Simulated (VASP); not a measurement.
# Mg2CdTe3 (P6_3mc) in VASP: notebook

The runs below take Mg2CdTe3 through relaxation of cell and atoms, single point, with PBE.

Program: VASP 6.6.1. These are calculated values, not measurements. Logs are shortened: lines on timing, memory, paths and dates and some standing lists are left out, and cuts for length are marked.

### Step 1. The cell of the first run

The structure is hexagonal, space group P6_3mc (No. 186). The conventional cell has a = 4.633 Å, b = 4.633 Å, c = 22.647 Å, α = 90.00°, β = 90.00°, γ = 120.00°. Within 3.7 Å of Mg (site symmetry 3m) lie 4 Te at 2.82 to 2.83 Å. Within 3.7 Å of Mg (site symmetry 3m) lie 4 Te at 2.82 to 2.83 Å. Within 3.8 Å of Cd (site symmetry 3m) lie 4 Te at 2.86 to 2.87 Å. Within 3.7 Å of Te (site symmetry 3m) lie 4 Mg at 2.82 to 2.83 Å. Te (site symmetry 3m) has 3 Mg at 2.82 Å and 1 Cd at 2.87 Å within 3.7 Å. Te (site symmetry 3m) has 1 Mg at 2.83 Å and 3 Cd at 2.86 Å within 3.7 Å.

### Step 2. Relaxation of cell and atoms, PBE

INCAR

```
ALGO = Normal
EDIFF = 1E-6
EDIFFG = -0.01
ENCUT = 600
GGA = PE
IBRION = 2
ISIF = 3
ISMEAR = 0
LASPH = True
LCHARG = False
LREAL = False
LWAVE = False
NELM = 80
NSW = 100
PREC = Accurate
SIGMA = 0.02
```

KPOINTS

```
k-points
0
Gamma
  6 6 2
```

POSCAR

```
Mg2CdTe3
1.0
    4.6334553000      0.0000000000      0.0000000000
   -2.3167277000      4.0126900000      0.0000000000
    0.0000000000      0.0000000000     22.6465913000
Mg Cd Te
4 2 6
Direct
    0.3333333000      0.6666667000      0.6642390000
    0.3333333000      0.6666667000      0.9994670000
    0.6666667000      0.3333333000      0.1642390000
    0.6666667000      0.3333333000      0.4994670000
    0.3333333000      0.6666667000      0.3332200000
    0.6666667000      0.3333333000      0.8332200000
    0.3333333000      0.6666667000      0.1242230000
    0.3333333000      0.6666667000      0.4597560000
    0.3333333000      0.6666667000      0.7890940000
    0.6666667000      0.3333333000      0.2890940000
    0.6666667000      0.3333333000      0.6242230000
    0.6666667000      0.3333333000      0.9597560000
```

Potentials or basis: VASP PAW PBE potentials, release 64 (Mg, Cd, Te).

Launch:

```sh
$ cat potpaw_PBE.64/Mg/POTCAR potpaw_PBE.64/Cd/POTCAR potpaw_PBE.64/Te/POTCAR > POTCAR
$ mpirun -np 1 vasp_std > vasp.out
```

OUTCAR:

```text
EDIFF = 1E-6
   EDIFFG = -0.01
   ENCUT = 600
   GGA = PE
   IBRION = 2
   ISIF = 3
   ISMEAR = 0
   LASPH = True
   LREAL = False
   NELM = 80
   NSW = 100
   PREC = Accurate

 ion  position               nearest neighbor table
   1  0.333  0.667  0.664-  11 2.82  11 2.82  11 2.82   9 2.83
   2  0.333  0.667  0.999-  12 2.82  12 2.82  12 2.82   7 2.83
   3  0.667  0.333  0.164-   7 2.82   7 2.82   7 2.82  10 2.83
   4  0.667  0.333  0.499-   8 2.82   8 2.82   8 2.82  11 2.83
   5  0.333  0.667  0.333-  10 2.86  10 2.86  10 2.86   8 2.87
   6  0.667  0.333  0.833-   9 2.86   9 2.86   9 2.86  12 2.87
   7  0.333  0.667  0.124-   3 2.82   3 2.82   3 2.82   2 2.83
   8  0.333  0.667  0.460-   4 2.82   4 2.82   4 2.82   5 2.87
   9  0.333  0.667  0.789-   1 2.83   6 2.86   6 2.86   6 2.86
  10  0.667  0.333  0.289-   3 2.83   5 2.86   5 2.86   5 2.86
  11  0.667  0.333  0.624-   1 2.82   1 2.82   1 2.82   4 2.83
  12  0.667  0.333  0.960-   2 2.82   2 2.82   2 2.82   6 2.87

  LATTYP: Found a hexagonal cell.
 ALAT       =     4.6334553000
 C/A-ratio  =     4.8876248574

  Lattice vectors:

 A1 = (   4.6334553000,   0.0000000000,   0.0000000000)
 A2 = (  -2.3167277000,   4.0126900000,   0.0000000000)
 A3 = (   0.0000000000,   0.0000000000,  22.6465913000)

Analysis of symmetry for initial positions (statically):
=====================================================================
 Subroutine PRICEL returns:
 Original cell was already a primitive cell.

 Routine SETGRP: Setting up the symmetry group for a
 hexagonal supercell.

 Subroutine GETGRP returns: Found 12 space group operations
 (whereof  6 operations were pure point group operations)
 out of a pool of 24 trial point group operations.

The static configuration has the point symmetry C_3v.
 The point group associated with its full space group is C_6v.

Analysis of symmetry for dynamics (positions and initial velocities):
=====================================================================
 Subroutine PRICEL returns:
 Original cell was already a primitive cell.

 Routine SETGRP: Setting up the symmetry group for a
 hexagonal supercell.

 Subroutine GETGRP returns: Found 12 space group operations
 (whereof  6 operations were pure point group operations)
 out of a pool of 24 trial point group operations.

The dynamic configuration has the point symmetry C_3v.
 The point group associated with its full space group is C_6v.

 Subroutine INISYM returns: Found 12 space group operations
 (whereof  6 operations are pure point group operations),
 and found     1 'primitive' translations

----------------------------------------------------------------------------------------

                                     Primitive cell

  volume of cell :     421.0595

  direct lattice vectors                    reciprocal lattice vectors
     4.633455300  0.000000000  0.000000000     0.215821657  0.124604694  0.000000000
    -2.316727700  4.012690000  0.000000000     0.000000000  0.249209383  0.000000000
     0.000000000  0.000000000 22.646591300     0.000000000  0.000000000  0.044156756

  length of vectors
     4.633455300  4.633455328 22.646591300     0.249209385  0.249209383  0.044156756

  position of ions in fractional coordinates (direct lattice)
     0.333333300  0.666666700  0.664239000
     0.333333300  0.666666700  0.999467000
     0.666666700  0.333333300  0.164239000
     0.666666700  0.333333300  0.499467000
     0.333333300  0.666666700  0.333220000
     0.666666700  0.333333300  0.833220000
     0.333333300  0.666666700  0.124223000
     0.333333300  0.666666700  0.459756000
     0.333333300  0.666666700  0.789094000
     0.666666700  0.333333300  0.289094000
     0.666666700  0.333333300  0.624223000
     0.666666700  0.333333300  0.959756000

  ion indices of the primitive-cell ions
   primitive index   ion index
                 1           1
                 2           2
                 3           3
                 4           4
                 5           5
                 6           6
                 7           7
                 8           8
                 9           9
                10          10
                11          11
                12          12

----------------------------------------------------------------------------------------

 KPOINTS: k-points

Automatic generation of k-mesh.
 Grid dimensions read from file:
 generate k-points for:    6    6    2

 Generating k-lattice:

  Cartesian coordinates                     Fractional coordinates (reciprocal lattice)
     0.035970276  0.020767449  0.000000000     0.166666667  0.000000000  0.000000000
     0.000000000  0.041534897  0.000000000     0.000000000  0.166666667  0.000000000
     0.000000000  0.000000000  0.022078378     0.000000000  0.000000000  0.500000000

  Length of vectors
     0.041534897  0.041534897  0.022078378

  Shift w.r.t. Gamma in fractional coordinates (k-lattice)
[... 15 lines left out ...]
  0.333333  0.333333  0.000000      2.000000
  0.000000  0.000000  0.500000      1.000000
  0.166667  0.000000  0.500000      6.000000
  0.333333  0.000000  0.500000      6.000000
  0.500000  0.000000  0.500000      3.000000
  0.166667  0.166667  0.500000      6.000000
  0.333333  0.166667  0.500000     12.000000
  0.333333  0.333333  0.500000      2.000000
   k-points           NKPTS =     14   k-points in BZ     NKDIM =     14   number of bands    NBANDS=     41
   number of dos      NEDOS =    301   number of ions     NIONS =     12
   total plane-waves  NPLWV = 307200
   dimension x,y,z NGX =    40 NGY =   40 NGZ =  192
   dimension x,y,z NGXF=    80 NGYF=   80 NGZF=  384
   ions per type =               4   2   6
   NGX,Y,Z   is equivalent  to a cutoff of  14.35, 14.35, 14.09 a.u.
   NGXF,Y,Z  is equivalent  to a cutoff of  28.70, 28.70, 28.19 a.u.
 SYSTEM =  unknown system
   PREC   = accura    normal or accurate (medium, high low for compatibility)
   ISTART =      0    job   : 0-new  1-cont  2-samecut
   ICHARG =      2    charge: 1-file 2-atom 10-const
   ISPIN  =      1    spin polarized calculation?
   LNONCOLLINEAR =      F non collinear calculations
   LSORBIT =      F    spin-orbit coupling
   LASPH  =      T    aspherical Exc in radial PAW
   ENCUT  =  600.0 eV  44.10 Ry    6.64 a.u.   9.25  9.25 45.23*2*pi/ulx,y,z
   NELM   =     80;   NELMIN=  2; NELMDL= -5     # of ELM steps
   EDIFF  = 0.1E-05   stopping-criterion for ELM
   LREAL  =      F    real-space projection
   EDIFFG = -.1E-01   stopping-criterion for IOM
   NSW    =    100    number of steps for IOM
   IBRION =      2    ionic relax: 0-MD 1-quasi-New 2-CG
   NFREE  =      1    steps in history (QN), initial steepest desc. (CG)
   ISIF   =      3    stress and relaxation
   ISYM   =      2    0-nonsym 1-usesym 2-fastsym
   POTIM  = 0.5000    time-step for ionic-motion
   TEBEG  =    0.0;   TEEND  =   0.0 temperature during run
   PSTRESS=    0.0 pullay stress
   NELECT =      68.0000    total number of electrons
   NUPDOWN=      -1.0000    fix difference up-down
   EMIN   =  10.00;   EMAX   =-10.00  energy-range for DOS
   EFERMI =   0.00;   METHOD = LEGACY
   ISMEAR =     0;   SIGMA  =   0.02  broadening in eV -4-tet -1-fermi 0-gaus
   EFERMI_NEDOS =   21; number of points for ismear=-14 and -15
   IALGO  =     38    algorithm
   IMIX   =      4    mixing-type and parameters
     AMIX     =   0.40;   BMIX     =  1.00
     AMIX_MAG =   1.60;   BMIX_MAG =  1.00
  volume/ion in A,a.u.               =      35.09       236.79
  Fermi-wavevector in a.u.,A,eV,Ry     =   0.891518  1.684724 10.813963  0.794804
  Thomas-Fermi vector in A             =   2.013348
   LORBIT       =      0    0 simple, 1 ext, 2 COOP (PROOUT), +10 PAW based schemes
   GGA     = PE    functional components
   LHFCALC =     F    Hartree Fock is set to
   AEXX    =    0.0000 exact exchange contribution
   IVDW    =     0    specifies the selected vdW correction
   LEPSILON=     F    determine dielectric tensor
   LRPA    =     F    only Hartree local field effects (RPA)
 conjugate gradient relaxation of ions
 non-spin polarized calculation
 Gauss-broadening in eV      SIGMA  =   0.02
  energy-cutoff  :      600.00
  volume of cell :      421.06
 maximum number of plane-waves:     14095
 NGX is ok and might be reduce to    40

--------------------------------------- Ionic step        1  -------------------------------------------

 number of electron      68.0000000 magnetization

 Free energy of the ion-electron system (eV)
  ---------------------------------------------------
  ext. energy  EPLUGINS =         0.00000000
  ---------------------------------------------------
  free energy    TOTEN  =       -35.20205233 eV

  energy without entropy =      -35.20205233  energy(sigma->0) =      -35.20205233

------------------------ aborting loop because EDIFF is reached ----------------------------------------

  FORCE on cell =-STRESS in cart. coord.  units (eV):
  Direction    XX          YY          ZZ          XY          YZ          ZX
  --------------------------------------------------------------------------------------
  -------------------------------------------------------------------------------------
  Total        0.0154744      0.0154744      0.0313103     -0.0000000     -0.0000000      0.0000000
  in kB        0.0588818      0.0588818      0.1191393     -0.0000000     -0.0000000      0.0000000
  external PRESSURE =       0.0789676 kB  Pullay stress =       0.0000000 kB
[... 77 lines left out ...]
  energy  without entropy=      -35.2021067240  energy(sigma->0) =      -35.20210672

--------------------------------------- Ionic step        3  -------------------------------------------

 number of electron      68.0000000 magnetization

 Free energy of the ion-electron system (eV)
  ---------------------------------------------------
  ext. energy  EPLUGINS =         0.00000000
  ---------------------------------------------------
  free energy    TOTEN  =       -35.20213452 eV

  energy without entropy =      -35.20213452  energy(sigma->0) =      -35.20213452

 E-fermi :   1.9734     XC(G=0):  -7.9408

 val. band max:        1.8887553272   @ k =   0.0000   0.0000   0.0000
 cond. band min:       3.3720265536   @ k =   0.0000   0.0000   0.0000
 fundamental gap:      1.4832712264
 Fermi energy:         1.9733643128

 k-point     1 :       0.0000    0.0000    0.0000
  band No.  band energies     occupation
      1      -8.6281      2.00000
      2      -8.5589      2.00000
      3      -8.4686      2.00000
      4      -8.3415      2.00000
      5      -8.1558      2.00000
      6      -8.0986      2.00000
[... 644 lines left out ...]
  FREE ENERGIE OF THE ION-ELECTRON SYSTEM (eV)
  ---------------------------------------------------
  free  energy   TOTEN  =       -35.2021345239 eV

  energy  without entropy=      -35.2021345239  energy(sigma->0) =      -35.20213452

 reached required accuracy - stopping structural energy minimisation
```

It took 7.5 min on 1 thread of AMD EPYC 9R45 (Zen 5), shared host; peak memory 0.83 GiB.

What came out:

```yaml
Free_energy: -35.2021 eV
Relaxed_volume: 35.11 Å³/atom
Relaxed_cell: a = 4.634 Å, b = 4.634 Å, c = 22.654 Å, α = 90.00°, β = 90.00°, γ = 120.00°
Space_group_after_relaxing_to_0.1_Å: P6_3mc (No. 186)
Energy_gained_by_relaxing: 0.0 meV/atom
Ionic_steps: 3
Pressure_after_relaxing: 0.0 GPa
Largest_force_after_relaxing: 0.006 eV/Å
Band_gap_on_the_k_mesh: 1.48 eV
```

Forces in eV/Å, atoms in the order of the input:
```
Mg   0.000  0.000 -0.006
Mg   0.000  0.000  0.005
Mg   0.000  0.000 -0.006
Mg   0.000  0.000  0.005
Cd   0.000  0.000  0.004
Cd   0.000  0.000  0.004
Te   0.000  0.000 -0.001
Te   0.000  0.000  0.002
Te   0.000  0.000 -0.004
Te   0.000  0.000 -0.004
Te   0.000  0.000 -0.001
Te   0.000  0.000  0.002
```

Final structure:
```cif
data_structure
_symmetry_space_group_name_H-M 'P 1'
_symmetry_Int_Tables_number 1
_cell_length_a 4.6342
_cell_length_b 4.6342
_cell_length_c 22.6536
_cell_angle_alpha 90.000
_cell_angle_beta 90.000
_cell_angle_gamma 120.000
_cell_volume 421.32
loop_
_atom_site_label
_atom_site_type_symbol
_atom_site_fract_x
_atom_site_fract_y
_atom_site_fract_z
_atom_site_occupancy
Mg1 Mg 0.33333 0.66667 0.66425 1
Mg2 Mg 0.33333 0.66667 0.99947 1
Mg3 Mg 0.66667 0.33333 0.16425 1
Mg4 Mg 0.66667 0.33333 0.49947 1
Cd1 Cd 0.33333 0.66667 0.33322 1
Cd2 Cd 0.66667 0.33333 0.83322 1
Te1 Te 0.33333 0.66667 0.12422 1
Te2 Te 0.33333 0.66667 0.45985 1
Te3 Te 0.33333 0.66667 0.78899 1
Te4 Te 0.66667 0.33333 0.28899 1
Te5 Te 0.66667 0.33333 0.62422 1
Te6 Te 0.66667 0.33333 0.95985 1
```

Levels at points of the mesh, in eV from the valence-band top:
```tsv
k point	band 30	band 31	band 32	band 33	band 34	band 35	band 36	band 37	band 38	band 39
(0.00, 0.00, 0.00)	-0.15	-0.04	-0.04	0.00	0.00	1.48	2.02	2.55	2.74	2.79
(0.50, 0.00, 0.00)	-1.01	-0.97	-0.87	-0.80	-0.63	2.27	2.74	2.81	2.95	3.04
(0.00, 0.00, 0.50)	-0.51	-0.02	-0.02	-0.02	-0.02	1.81	1.81	2.56	2.56	2.89
(0.50, 0.00, 0.50)	-1.12	-1.04	-1.04	-0.69	-0.69	2.49	2.49	2.93	2.93	3.12
```

Caveat: spin-orbit coupling is left out, which moves the levels of the heavy elements.

### Step 3. Single point, PBE

INCAR

```
PREC = Accurate ; ENCUT = 520
EDIFF = 1E-6 ; ISMEAR = 0
SIGMA = 0.1 ; LREAL = False
LASPH = True ; NELM = 60
ALGO = Normal ; ISIF = 2
LWAVE = False ; LCHARG = False
GGA = PE ; NBANDS = 46
```

KPOINTS

```
regular mesh
0
Gamma
  6 6 1
```

POSCAR is that of step 2.

Potentials or basis: VASP PAW PBE potentials, release 64 (Mg, Cd, Te).

Launch:

```sh
$ cat potpaw_PBE.64/Mg/POTCAR potpaw_PBE.64/Cd/POTCAR potpaw_PBE.64/Te/POTCAR > POTCAR
$ mpirun -np 1 vasp_std > vasp.out
```

It took 3.2 min on 1 thread of Intel Xeon (Emerald Rapids), shared host; peak memory 0.56 GiB.

It converged, with:

- Free energy: -35.1971 eV
- Pressure: 0.0 GPa
- Largest force: 0.018 eV/Å
- Band gap on the k mesh: 1.49 eV

Forces in eV/Å, atoms in the order of the input:
```
Mg   0.000  0.000  0.002
Mg   0.000  0.000  0.001
Mg   0.000  0.000  0.002
Mg   0.000  0.000  0.001
Cd   0.000  0.000  0.001
Cd   0.000  0.000  0.001
Te   0.000  0.000 -0.002
Te   0.000  0.000  0.016
Te   0.000  0.000 -0.018
Te   0.000  0.000 -0.018
Te   0.000  0.000 -0.002
Te   0.000  0.000  0.016
```

Levels at points of the mesh, in eV from the valence-band top:
```csv
k point,band 32,band 33,band 34,band 35,band 36,band 37
"(0.00, 0.00, 0.00)",-0.04,0.00,0.00,1.49,2.02,2.55
"(0.50, 0.00, 0.00)",-0.87,-0.80,-0.63,2.27,2.74,2.80
```

Caveat: spin-orbit coupling is left out, which moves the levels of the heavy elements.

### Step 4. Single point, PBE

INCAR

```
ALGO = Normal
EDIFF = 1E-6
ENCUT = 520
GGA = PE
ISIF = 2
ISMEAR = 0
LASPH = True
LCHARG = False
LREAL = False
LWAVE = False
NBANDS = 46
NELM = 60
PREC = Accurate
SIGMA = 0.02
```

KPOINTS

```
k-points
0
Gamma
  6 6 2
```

POSCAR

```
Mg2CdTe3
1.0
    4.6334553017      0.0000000289      0.0000000000
   -2.3167276758      4.0126899841      0.0000000000
    0.0000000000      0.0000000000     22.6465913000
Mg Cd Te
4 2 6
Direct
    0.3333333333      0.6666666667      0.6642390000
    0.3333333333      0.6666666667      0.9994670000
    0.6666666667      0.3333333333      0.1642390000
    0.6666666667      0.3333333333      0.4994670000
    0.3333333333      0.6666666667      0.3332200000
    0.6666666667      0.3333333333      0.8332200000
    0.3333333333      0.6666666667      0.1242230000
    0.3333333333      0.6666666667      0.4597560000
    0.3333333333      0.6666666667      0.7890940000
    0.6666666667      0.3333333333      0.2890940000
    0.6666666667      0.3333333333      0.6242230000
    0.6666666667      0.3333333333      0.9597560000
```

Launch:

```sh
$ cat potpaw_PBE.64/Mg/POTCAR potpaw_PBE.64/Cd/POTCAR potpaw_PBE.64/Te/POTCAR > POTCAR
$ mpirun -np 1 vasp_std > vasp.out
```

It took 6.7 min on 1 thread of Intel Xeon (Emerald Rapids), shared host; peak memory 0.63 GiB.

Results (log left out):

* Free energy: -35.2022 eV
* Pressure: 0.0 GPa
* Largest force: 0.019 eV/Å
* Band gap on the k mesh: 1.49 eV

Forces on the atoms (eV/Å):
```
Mg   0.000  0.000  0.001
Mg   0.000  0.000  0.001
Mg   0.000  0.000  0.001
Mg   0.000  0.000  0.001
Cd   0.000  0.000  0.000
Cd   0.000  0.000  0.000
Te   0.000  0.000 -0.001
Te   0.000  0.000  0.017
Te   0.000  0.000 -0.019
Te   0.000  0.000 -0.019
Te   0.000  0.000 -0.001
Te   0.000  0.000  0.017
```

Levels at points of the mesh, in eV from the valence-band top:
```
           k point  band 32  band 33  band 34  band 35  band 36  band 37
(0.00, 0.00, 0.00)    -0.04     0.00     0.00     1.49     2.02     2.55
(0.50, 0.00, 0.00)    -0.87    -0.80    -0.63     2.27     2.74     2.80
(0.00, 0.00, 0.50)    -0.02    -0.02    -0.02     1.82     1.82     2.56
(0.50, 0.00, 0.50)    -1.04    -0.69    -0.69     2.49     2.49     2.93
```

Caveat: spin-orbit coupling is left out, which moves the levels of the heavy elements.

### Step 5. Single point, PBE

INCAR

```
SYSTEM = Mg2CdTe3
PREC     = Accurate       ! precision mode
ENCUT    = 520            ! plane-wave cutoff, eV
EDIFF    = 1E-6           ! SCF threshold, eV
ISMEAR   = 0              ! smearing method
SIGMA    = 0.02           ! smearing width, eV
LREAL    = .FALSE.        ! projectors in reciprocal space
LASPH    = .TRUE.         ! aspherical terms in the spheres
NELM     = 80             ! most SCF steps
ALGO     = Normal         ! electronic algorithm
ISIF     = 2              ! what is computed and relaxed
LWAVE    = .FALSE.        ! write WAVECAR
LCHARG   = .TRUE.         ! write CHGCAR
GGA      = PE             ! functional
LELF     = .TRUE.         ! ELF
LVHAR    = .TRUE.       
NBANDS   = 46             ! bands
```

KPOINTS

```
Automatic mesh
0
G
  6 6 2
  0 0 0
```

POSCAR is that of step 4.

Launch:

```sh
$ cat potpaw_PBE.64/Mg/POTCAR potpaw_PBE.64/Cd/POTCAR potpaw_PBE.64/Te/POTCAR > POTCAR
$ mpirun -np 1 vasp_std > vasp.out
```

Run time: 6.4 min. Hardware: 1 thread of Intel Xeon (Emerald Rapids), shared host; peak memory 0.64 GiB.

Results (log left out):

```yaml
Free_energy: -35.2022 eV
Pressure: 0.0 GPa
Largest_force: 0.019 eV/Å
Band_gap_on_the_k_mesh: 1.49 eV
```

Forces in eV/Å, atoms in the order of the input:
```
Mg   0.000  0.000  0.001
Mg   0.000  0.000  0.001
Mg   0.000  0.000  0.001
Mg   0.000  0.000  0.001
Cd   0.000  0.000  0.000
Cd   0.000  0.000  0.000
Te   0.000  0.000 -0.001
Te   0.000  0.000  0.017
Te   0.000  0.000 -0.019
Te   0.000  0.000 -0.019
Te   0.000  0.000 -0.001
Te   0.000  0.000  0.017
```

Levels at points of the mesh, in eV from the valence-band top:
| k point | band 30 | band 31 | band 32 | band 33 | band 34 | band 35 | band 36 | band 37 | band 38 | band 39 |
| --- | --- | --- | --- | --- | --- | --- | --- | --- | --- | --- |
| (0.00, 0.00, 0.00) | -0.15 | -0.04 | -0.04 | 0.00 | 0.00 | 1.49 | 2.02 | 2.55 | 2.74 | 2.79 |
| (0.50, 0.00, 0.00) | -1.01 | -0.97 | -0.87 | -0.80 | -0.63 | 2.27 | 2.74 | 2.80 | 2.95 | 3.04 |
| (0.00, 0.00, 0.50) | -0.51 | -0.02 | -0.02 | -0.02 | -0.02 | 1.82 | 1.82 | 2.56 | 2.56 | 2.89 |
| (0.50, 0.00, 0.50) | -1.12 | -1.04 | -1.04 | -0.69 | -0.69 | 2.49 | 2.49 | 2.93 | 2.93 | 3.12 |

Caveat: spin-orbit coupling is left out, which moves the levels of the heavy elements. A k mesh can miss the band edges.

### Step 6. The runs side by side

```csv
task,cell,k mesh,cutoff (eV),smearing,gap on the mesh (eV),pressure (GPa),largest force (eV/Å)
relaxation of cell and atoms,relaxed,6 × 6 × 2,600,gaussian 0.02 eV,1.48,0.0,0.01
single point,as given,6 × 6 × 1,520,gaussian 0.1 eV,1.49,0.0,0.02
single point,as given,6 × 6 × 2,520,gaussian 0.02 eV,1.49,0.0,0.02
```

Alike in all rows: level PBE; potentials or basis VASP PAW PBE potentials, release 64 (Mg, Cd, Te); no spin polarisation.

Caveats: spin-orbit coupling is left out, which moves the levels of the heavy elements.

Absolute energies hang on the potentials; compare differences alone.
